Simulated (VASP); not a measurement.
# Ti (C2/c) in VASP: further runs

The runs below take Ti through single point, with PBEsol.

All numbers are computed with VASP 6.6.1; they aren't measurements. Logs are shortened: lines on timing, memory, paths and dates and some standing lists are left out, and cuts for length are marked.

**1. The cell of the first run**

The typed cell holds 2 atoms: a = 2.780 Å, b = 2.780 Å, c = 5.205 Å, α = 105.47°, β = 105.47°, γ = 120.01°.

**2. Single point, PBEsol (14.74 Å³/atom)**

INCAR reads:

```
SYSTEM = Ti
PREC = Accurate ; ENCUT = 520
EDIFF = 1E-7 ; ISMEAR = -1
SIGMA = 0.1 ; LREAL = .FALSE.
LASPH = .TRUE. ; NELM = 60
ALGO = Normal ; ISIF = 2
LWAVE = .FALSE. ; LCHARG = .FALSE.
GGA = PS ; NBANDS = 19
```

KPOINTS reads:

```
regular mesh
0
G
  16 16 8
  0 0 0
```

POSCAR reads:

```
Ti
1.0
   -1.8707209530      1.5348893294      1.3695471352
    1.5348893294     -1.8707209530      1.3695471352
    3.4025992378      3.4025992378     -1.9846233688
Ti
2
Direct
    0.9584060301      0.0415939699      0.0000000000
    0.7915939699      0.2084060301      0.5000000000
```

Potentials or basis: VASP PAW PBE potentials, release 64 (Ti_sv).

On the command line:

```
> cat potpaw_PBE.64/Ti_sv/POTCAR > POTCAR
> mpirun -np 1 vasp_std > vasp.out
```

OUTCAR:

```text
SYSTEM = Ti
   PREC = Accurate
   ENCUT = 520
   EDIFF = 1E-7
   ISMEAR = -1
   LREAL = .FALSE.
   LASPH = .TRUE.
   NELM = 60
   ISIF = 2
   GGA = PS

 ion  position               nearest neighbor table
   1  0.958  0.042  0.000-   2 2.72   2 2.72   2 2.72   2 2.72   2 2.73   2 2.73
   2  0.792  0.208  0.500-   1 2.72   1 2.72   1 2.72   1 2.72   1 2.73   1 2.73

  Warning from LATTYP: Got some problem with cell dimensions!
  Tried to take original basis but could not verify dimensions!
  LATTYP: Found a base centered monoclinic cell.
 ALAT       =     2.7799646007
 B/A-ratio  =     1.7324897764
 C/A-ratio  =     1.5835448824
 COS(beta)  =    -0.0005500779

  Lattice vectors:

 A1 = (   1.8707209530,  -1.5348893294,  -1.3695471352)
 A2 = (  -1.5348893294,   1.8707209530,  -1.3695471352)
 A3 = (   3.0667676142,   3.0667676142,   0.7544709016)

Analysis of symmetry for initial positions (statically):
=====================================================================
 Subroutine PRICEL returns:
 Original cell was already a primitive cell.

 Routine SETGRP: Setting up the symmetry group for a
 base centered monoclinic supercell.

 Subroutine GETGRP returns: Found  4 space group operations
 (whereof  2 operations were pure point group operations)
 out of a pool of  4 trial point group operations.

The static configuration has the point symmetry C_2 .
 The point group associated with its full space group is C_2h.

Analysis of symmetry for dynamics (positions and initial velocities):
=====================================================================
 Subroutine PRICEL returns:
 Original cell was already a primitive cell.

 Routine SETGRP: Setting up the symmetry group for a
 base centered monoclinic supercell.

 Subroutine GETGRP returns: Found  4 space group operations
 (whereof  2 operations were pure point group operations)
 out of a pool of  4 trial point group operations.

The dynamic configuration has the point symmetry C_2 .
 The point group associated with its full space group is C_2h.

 Subroutine INISYM returns: Found  4 space group operations
 (whereof  2 operations are pure point group operations),
 and found     1 'primitive' translations

----------------------------------------------------------------------------------------

                                     Primitive cell

  volume of cell :      29.4706

  direct lattice vectors                    reciprocal lattice vectors
    -1.870720953  1.534889329  1.369547135    -0.032145390  0.261487738  0.393203120
     1.534889329 -1.870720953  1.369547135     0.261487738 -0.032145390  0.393203120
     3.402599238  3.402599238 -1.984623369     0.158264365  0.158264365  0.038808579

  length of vectors
     2.780493031  2.780493031  5.205198657     0.473305247  0.473305247  0.227159248

  position of ions in fractional coordinates (direct lattice)
     0.958406030  0.041593970  0.000000000
     0.791593970  0.208406030  0.500000000

  ion indices of the primitive-cell ions
   primitive index   ion index
                 1           1
                 2           2

----------------------------------------------------------------------------------------

 KPOINTS: regular mesh

Automatic generation of k-mesh.
 Grid dimensions read from file:
 generate k-points for:   16   16    8

 Generating k-lattice:

  Cartesian coordinates                     Fractional coordinates (reciprocal lattice)
    -0.002009087  0.016342984  0.024575195     0.062500000  0.000000000  0.000000000
     0.016342984 -0.002009087  0.024575195     0.000000000  0.062500000  0.000000000
     0.019783046  0.019783046  0.004851072     0.000000000  0.000000000  0.125000000

  Length of vectors
     0.029581578  0.029581578  0.028394906

  Shift w.r.t. Gamma in fractional coordinates (k-lattice)
     0.000000000  0.000000000  0.000000000

 Subroutine IBZKPT returns following result:
 ===========================================

 Found    554 irreducible k-points:

 Following reciprocal coordinates:
            Coordinates               Weight
  0.000000  0.000000  0.000000      1.000000
  0.062500  0.000000 -0.000000      4.000000
  0.125000  0.000000 -0.000000      4.000000
  0.187500 -0.000000 -0.000000      4.000000
  0.250000  0.000000 -0.000000      4.000000
  0.312500 -0.000000 -0.000000      4.000000
[... 16 lines left out ...]
 -0.125000  0.062500  0.000000      4.000000
 -0.062500  0.062500  0.000000      2.000000
 [... further k-points ...]
   k-points           NKPTS =    554   k-points in BZ     NKDIM =    554   number of bands    NBANDS=     19
   number of dos      NEDOS =    301   number of ions     NIONS =      2
   total plane-waves  NPLWV =  23040
   dimension x,y,z NGX =    24 NGY =   24 NGZ =   40
   dimension x,y,z NGXF=    48 NGYF=   48 NGZF=   80
   ions per type =               2
   NGX,Y,Z   is equivalent  to a cutoff of  14.35, 14.35, 12.78 a.u.
   NGXF,Y,Z  is equivalent  to a cutoff of  28.70, 28.70, 25.55 a.u.
 SYSTEM =  Ti
   PREC   = accura    normal or accurate (medium, high low for compatibility)
   ISTART =      0    job   : 0-new  1-cont  2-samecut
   ICHARG =      2    charge: 1-file 2-atom 10-const
   ISPIN  =      1    spin polarized calculation?
   LNONCOLLINEAR =      F non collinear calculations
   LSORBIT =      F    spin-orbit coupling
   LASPH  =      T    aspherical Exc in radial PAW
   ENCUT  =  520.0 eV  38.22 Ry    6.18 a.u.   5.17  5.17  9.68*2*pi/ulx,y,z
   NELM   =     60;   NELMIN=  2; NELMDL= -5     # of ELM steps
   EDIFF  = 0.1E-06   stopping-criterion for ELM
   LREAL  =      F    real-space projection
   EDIFFG = 0.1E-05   stopping-criterion for IOM
   NSW    =      0    number of steps for IOM
   IBRION =     -1    ionic relax: 0-MD 1-quasi-New 2-CG
   NFREE  =      0    steps in history (QN), initial steepest desc. (CG)
   ISIF   =      2    stress and relaxation
   ISYM   =      2    0-nonsym 1-usesym 2-fastsym
   POTIM  = 0.5000    time-step for ionic-motion
   TEBEG  =    0.0;   TEEND  =   0.0 temperature during run
   PSTRESS=    0.0 pullay stress
   NELECT =      24.0000    total number of electrons
   NUPDOWN=      -1.0000    fix difference up-down
   EMIN   =  10.00;   EMAX   =-10.00  energy-range for DOS
   EFERMI =   0.00;   METHOD = LEGACY
   ISMEAR =    -1;   SIGMA  =   0.10  broadening in eV -4-tet -1-fermi 0-gaus
   EFERMI_NEDOS =   21; number of points for ismear=-14 and -15
   IALGO  =     38    algorithm
   IMIX   =      4    mixing-type and parameters
     AMIX     =   0.40;   BMIX     =  1.00
     AMIX_MAG =   1.60;   BMIX_MAG =  1.00
  volume/ion in A,a.u.               =      14.74        99.44
  Fermi-wavevector in a.u.,A,eV,Ry     =   1.528794  2.889002 31.799689  2.337211
  Thomas-Fermi vector in A             =   2.636504
   LORBIT       =      0    0 simple, 1 ext, 2 COOP (PROOUT), +10 PAW based schemes
   GGA     = PS    functional components
   LHFCALC =     F    Hartree Fock is set to
   AEXX    =    0.0000 exact exchange contribution
   IVDW    =     0    specifies the selected vdW correction
   LEPSILON=     F    determine dielectric tensor
   LRPA    =     F    only Hartree local field effects (RPA)
 non-spin polarized calculation
  energy-cutoff  :      520.00
  volume of cell :       29.47
 maximum number of plane-waves:       810
 NGX is ok and might be reduce to    24

 number of electron      23.9999997 magnetization

 Free energy of the ion-electron system (eV)
  ---------------------------------------------------
  ext. energy  EPLUGINS =         0.00000000
  ---------------------------------------------------
  free energy    TOTEN  =       -16.50750349 eV

  energy without entropy =      -16.44212971  energy(sigma->0) =      -16.47481660

 E-fermi :  10.0342     XC(G=0): -12.4447

 val. band max:       10.0304538759   @ k =  -0.0625   0.0625   0.5000
 cond. band min:      10.0424530631   @ k =  -0.1875   0.0625   0.3750
 fundamental gap:      0.0119991871
 Fermi energy:        10.0342337133

 k-point     1 :       0.0000    0.0000    0.0000
  band No.  band energies     occupation
      1     -46.3237      2.00000
      2     -46.0561      2.00000
      3     -23.2357      2.00000
      4     -22.1792      2.00000
      5     -22.1785      2.00000
      6     -22.0299      2.00000
[... 11 lines left out ...]
     18      11.9768      0.00000
     19      13.8952      0.00000

 k-point     2 :       0.0625    0.0000   -0.0000
  band No.  band energies     occupation
      1     -46.3137      2.00000
      2     -46.0557      2.00000
      3     -23.2105      2.00000
      4     -22.2078      2.00000
      5     -22.1876      2.00000
      6     -22.0624      2.00000
[... 11 lines left out ...]
     18      11.9566      0.00000
     19      13.9453      0.00000

 k-point     3 :       0.1250    0.0000   -0.0000
  band No.  band energies     occupation
      1     -46.2851      2.00000
      2     -46.0544      2.00000
      3     -23.1407      2.00000
      4     -22.2890      2.00000
      5     -22.2106      2.00000
      6     -22.1789      2.00000
[... 11 lines left out ...]
     18      12.0994      0.00000
     19      14.0419      0.00000

 k-point     4 :       0.1875   -0.0000   -0.0000
  band No.  band energies     occupation
      1     -46.2422      2.00000
      2     -46.0523      2.00000
      3     -23.0462      2.00000
      4     -22.4073      2.00000
      5     -22.3422      2.00000
      6     -22.2412      2.00000
[... 11 lines left out ...]
     18      12.4413      0.00000
     19      14.1012      0.00000

 k-point     5 :       0.2500    0.0000   -0.0000
  band No.  band energies     occupation
      1     -46.1911      2.00000
      2     -46.0497      2.00000
      3     -22.9696      2.00000
      4     -22.5727      2.00000
      5     -22.4655      2.00000
      6     -22.2714      2.00000
[... 11 lines left out ...]
     18      12.8847      0.00000
     19      14.0807      0.00000
[... 334 lines left out ...]
      2     -46.0431      2.00000
      3     -23.0128      2.00000
      4     -22.4855      2.00000
      5     -22.4258      2.00000
      6     -22.2697      2.00000
[... 11 lines left out ...]
     18      12.6952      0.00000
     19      14.1279      0.00000

 k-point    22 :      -0.1875    0.0625    0.0000
  band No.  band energies     occupation
      1     -46.2651      2.00000
      2     -46.0464      2.00000
      3     -23.1043      2.00000
      4     -22.3569      2.00000
      5     -22.2890      2.00000
      6     -22.2098      2.00000
[... 11 lines left out ...]
     18      12.2360      0.00000
     19      14.0919      0.00000

 k-point    23 :      -0.1250    0.0625    0.0000
  band No.  band energies     occupation
      1     -46.2991      2.00000
      2     -46.0499      2.00000
      3     -23.1824      2.00000
      4     -22.2629      2.00000
      5     -22.2146      2.00000
      6     -22.1128      2.00000
[... 11 lines left out ...]
     18      11.9293      0.00000
     19      14.0099      0.00000

 k-point    24 :      -0.0625    0.0625    0.0000
  band No.  band energies     occupation
      1     -46.3161      2.00000
      2     -46.0531      2.00000
      3     -23.2211      2.00000
      4     -22.2101      2.00000
      5     -22.1888      2.00000
      6     -22.0459      2.00000
[... 11 lines left out ...]
     18      11.8969      0.00000
     19      13.9407      0.00000

 [... further k-points ...]
[... 5 lines left out ...]
  --------------------------------------------------------------------------------------
  -------------------------------------------------------------------------------------
  Total        3.3851425      3.3851425      3.3284191      0.0585903      0.0120095      0.0120095
  in kB      184.0342897    184.0342897    180.9505053      3.1852796      0.6529019      0.6529020
  external PRESSURE =     183.0063615 kB  Pullay stress =       0.0000000 kB

 VOLUME and BASIS-vectors are now :
 -----------------------------------------------------------------------------
  energy-cutoff  :      520.00
  volume of cell :       29.47
      direct lattice vectors                 reciprocal lattice vectors
    -1.870720953  1.534889329  1.369547135    -0.032145390  0.261487738  0.393203120
     1.534889329 -1.870720953  1.369547135     0.261487738 -0.032145390  0.393203120
     3.402599238  3.402599238 -1.984623369     0.158264365  0.158264365  0.038808579

 POSITION                                       TOTAL-FORCE (eV/Angst)
 -----------------------------------------------------------------------------------
     -1.72907      1.39324      1.36955         0.000645     -0.000645     -0.000000
      0.54033      2.52644      0.37724        -0.000645      0.000645      0.000000
 -----------------------------------------------------------------------------------
    total drift:                                0.000000     -0.000000     -0.000000

  FREE ENERGIE OF THE ION-ELECTRON SYSTEM (eV)
  ---------------------------------------------------
  free  energy   TOTEN  =       -16.5075034873 eV

  energy  without entropy=      -16.4421297129  energy(sigma->0) =      -16.47481660
```

Run time: 5.8 min. Hardware: 1 thread of Intel Xeon 6975P-C (Granite Rapids), shared host; peak memory 0.36 GiB.

Results:

```yaml
Free_energy: -16.5075 eV
Pressure: 18.3 GPa
Band_gap_on_the_k_mesh: zero (bands 12 and 13 overlap by 1.22 eV)
```

Caveat: the cell stands under pressure; the PAW data sets were made with another functional, which shifts forces and pressure a little.

**3. Single point, PBEsol (15.41 Å³/atom)**

This run uses another cell than the first one, of 15.41 Å³/atom.

INCAR reads:

```
SYSTEM = Ti
PREC = Accurate
ENCUT = 520
EDIFF = 1E-7
ISMEAR = -1
SIGMA = 0.1
LREAL = .FALSE.
LASPH = .TRUE.
NELM = 60
ALGO = Normal
ISIF = 2
LWAVE = .FALSE.
LCHARG = .TRUE.
GGA = PS
LELF = .TRUE.
LVHAR = .TRUE.
NBANDS = 19
```

KPOINTS reads:

```
Automatic mesh
0
G
  16 16 8
  0 0 0
```

POSCAR reads:

```
Ti
1.0
   -1.8986462783      1.5578015033      1.3899911513
    1.5578015033     -1.8986462783      1.3899911513
    3.4533917893      3.4533917893     -2.0142489808
Ti
2
Direct
    0.9584060301      0.0415939699      0.0000000000
    0.7915939699      0.2084060301      0.5000000000
```

Potentials or basis: VASP PAW PBE potentials, release 64 (Ti_sv).

On the command line:

```
> cat potpaw_PBE.64/Ti_sv/POTCAR > POTCAR
> mpirun -np 1 vasp_std > vasp.out
```

Wall time 6 min (1 thread of Intel Xeon 6975P-C (Granite Rapids), shared host); peak memory 0.37 GiB.

The run converged. Its results:

| Item | Value |
| --- | --- |
| Free energy | -16.6295 eV |
| Pressure | 10.9 GPa |
| Band gap on the k mesh | zero (bands 12 and 13 overlap by 1.16 eV) |

Stress tensor (GPa, compression positive):
```
11.00  0.17  0.03
 0.17 11.00  0.03
 0.03  0.03 10.84
```

Levels at points of the mesh, in eV from the Fermi level:
```tsv
k point	band 8	band 9	band 10	band 11	band 12	band 13	band 14	band 15	band 16	band 17
(0.00, 0.00, 0.00)	-32.19	-6.45	-2.98	0.85	0.85	1.01	1.20	1.45	1.45	1.86
(0.50, 0.00, 0.00)	-32.42	-2.87	-2.87	-0.95	-0.95	1.73	1.73	1.99	1.99	4.08
(0.50, 0.50, 0.00)	-32.29	-2.52	-2.49	-2.16	-0.44	0.51	0.77	1.39	3.91	4.19
(0.00, 0.00, 0.50)	-32.26	-4.42	-4.42	0.12	0.12	0.74	0.74	0.74	0.74	3.27
(0.50, 0.00, 0.50)	-32.29	-2.52	-2.49	-2.16	-0.44	0.50	0.77	1.39	3.91	4.19
(0.50, 0.50, 0.50)	-32.42	-2.87	-2.87	-0.95	-0.95	1.73	1.73	1.99	1.99	4.08
```

Caveat: the cell stands under pressure; the PAW data sets were made with another functional, which shifts forces and pressure a little.

(Part 1 of 2 ends here.)
